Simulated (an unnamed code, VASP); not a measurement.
## BaLiMnF: VASP beside the unnamed code

```
CELL_PARAMETERS angstrom
4.10491 0.00000 0.00000
0.00000 4.10491 0.00000
0.00000 0.00000 9.53558
ATOMIC_POSITIONS crystal
Ba 0.25000 0.25000 0.32643
Ba 0.75000 0.75000 0.67357
Mn 0.25000 0.75000 0.00000
Mn 0.75000 0.25000 0.00000
Li 0.75000 0.75000 0.14429
Li 0.25000 0.25000 0.85571
F 0.25000 0.75000 0.50000
F 0.75000 0.25000 0.50000
```

Alike in both runs: functional PBE; k mesh 4 × 4 × 2; occupations tetrahedron; no spin polarisation.

The unnamed code relaxed the structure, and its values are those at the end. VASP's run is a single point on that final structure, the one shown.

|  | VASP | unnamed code |
| --- | --- | --- |
| version | VASP 6.6.1 | unnamed code |
| potentials or method | VASP PAW PBE potentials, release 64 (Ba_sv, Mn_sv, Li_sv, F) | PAW plane waves |
| plane-wave cutoff (eV) | 880 | 420 |
| valence electrons in the cell | 70 | 70 |

The unnamed code gave:

```
gap on the k mesh at the Fermi level (eV) : none
pressure (GPa)                            : 0.0
rms of the force components (eV/Å)        : 0.001
```

Estimate VASP's values.

gap on the k mesh at the Fermi level (eV): none; pressure (GPa): 0.6; rms of the force components (eV/Å): 0.041.

A gap of «none» marks a metal or a gap that the smearing closes. With one functional, cell and mesh, what is left measures potentials, basis and numerics. The unnamed code's warnings: band table not solved further, forces under tetrahedra, tetrahedron derivatives may miss energy slope.

The k mesh is coarse, so the values compare programs but aren't converged. Spin-orbit coupling is off throughout.

Run times:

- unnamed code: 76 s of wall time on 1 thread of an Intel Xeon Platinum 8259CL (Skylake/Cascade Lake), started by `dft run input.yaml --threads 1 --pin off --max-ram 2560MiB --backend cpu --events-out ev --progress --plain --runs-dir out`.

Each time is that of a single run on a shared host, so it is rough. The unnamed code's time covers its whole relaxation, of 9 steps. The unnamed code was a development build. These times show the scale of the cost.
